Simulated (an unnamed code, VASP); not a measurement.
**MgSn2O3 in VASP and in the unnamed code**

```xyz
6
Lattice="3.5127 0.0000 0.0000 0.0000 3.5127 0.0000 0.0000 0.0000 9.1260" Properties=species:S:1:pos:R:3 pbc="T T T"
Mg    0.0000    0.0000    4.5630
Sn    0.0000    1.7563    1.2780
Sn    1.7563    0.0000    7.8480
O     1.7563    1.7563    0.0000
O     0.0000    0.0000    0.0000
O     1.7563    1.7563    4.5630
```

Change from the starting cell: species swapped into the Li3MnAs2 type (P-4m2, No. 115).

Alike in both runs: functional PBE; k mesh 8 × 8 × 4; occupations gaussian, width 0.02 eV; no spin polarisation.

The unnamed code relaxed the structure, and its values are those at the end. VASP's run is a single point on that final structure, the one shown.

|  | VASP | unnamed code |
| --- | --- | --- |
| version | VASP 6.6.1 | unnamed code |
| potentials or method | VASP PAW PBE potentials, release 64 (Mg, Sn_d, O) | scalar-relativistic, plane waves, PAW |
| plane-wave cutoff (eV) | 520 | 420 |
| valence electrons in the cell | 48 | 56 |

The unnamed code gave:

| Property | Result |
| --- | --- |
| gap on the k mesh at the Fermi level (eV) | 0.89 |
| least direct gap on the mesh (eV) | 0.90 |
| pressure (GPa) | 0.0 |
| rms of the force components (eV/Å) | 0.000 |

Problem. Estimate VASP's values.

Solution. gap on the k mesh at the Fermi level (eV): 0.87; least direct gap on the mesh (eV): 0.88; pressure (GPa): 0.1; rms of the force components (eV/Å): 0.033.

The functional is the same, so the differences come from potentials, cutoffs and numerics. VASP's potentials hold 48 valence electrons a cell and the unnamed code's 56, so a difference there can come from the potentials and not from the codes.

Cost of the runs:

- unnamed code: 121 s of wall time on 1 thread of an Arm Neoverse V1, started by `dft run input.yaml --threads 1 --pin off --max-ram 2560MiB --backend cpu --events-out ev --progress --plain --runs-dir out`.

Each time is that of a single run on a host shared with other jobs, which can slow it. The unnamed code's time covers its whole relaxation, of 7 steps. The unnamed code was a development build. These times show the scale of the cost.
